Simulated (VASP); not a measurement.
Here is a VASP 6.6.1 calculation.

INCAR

```
PREC = Accurate
ENCUT = 520
EDIFF = 1E-6
ISMEAR = 0
SIGMA = 0.1
LREAL = F
LASPH = T
NELM = 60
ALGO = Normal
ISIF = 2
LWAVE = F
LCHARG = F
GGA = PE
NBANDS = 15
```

The input KPOINTS:

```
Automatic mesh
0
Gamma
  12 12 10
```

The input POSCAR:

```
PrMgH
1.0
    3.4939565515      0.0000000000      0.0000000000
    0.0000000000      3.4939565515      0.0000000000
    0.0000000000      0.0000000000      4.3269756251
Pr Mg H
1 1 1
Direct
    0.0000000000      0.0000000000      0.0000000000
    0.5000000000      0.5000000000      0.5000000000
    0.5000000000      0.5000000000      0.0000000000
```

Potentials or basis: VASP PAW PBE potentials, release 64 (Pr, Mg, H).

Run with:

```sh
$ cat potpaw_PBE.64/Pr/POTCAR potpaw_PBE.64/Mg/POTCAR potpaw_PBE.64/H/POTCAR > POTCAR
$ mpirun -np 1 vasp_std > vasp.out
```

(1) What does it give for the band gap on the k mesh?

(2) Estimate the pressure.

## Answers

(1) zero (bands 8 and 9 overlap by 0.09 eV).

(2) 1.2 GPa.

Caveat: spin-orbit coupling is left out, which moves the levels of the heavy elements; semilocal functionals describe open f shells poorly, which spoils levels, moments and volumes.

The PBE single point behind this (3 atoms in its input) needed 3.7 min of wall time on one MPI rank of Intel Xeon 8259CL. The host was shared with other jobs, which can slow a run.
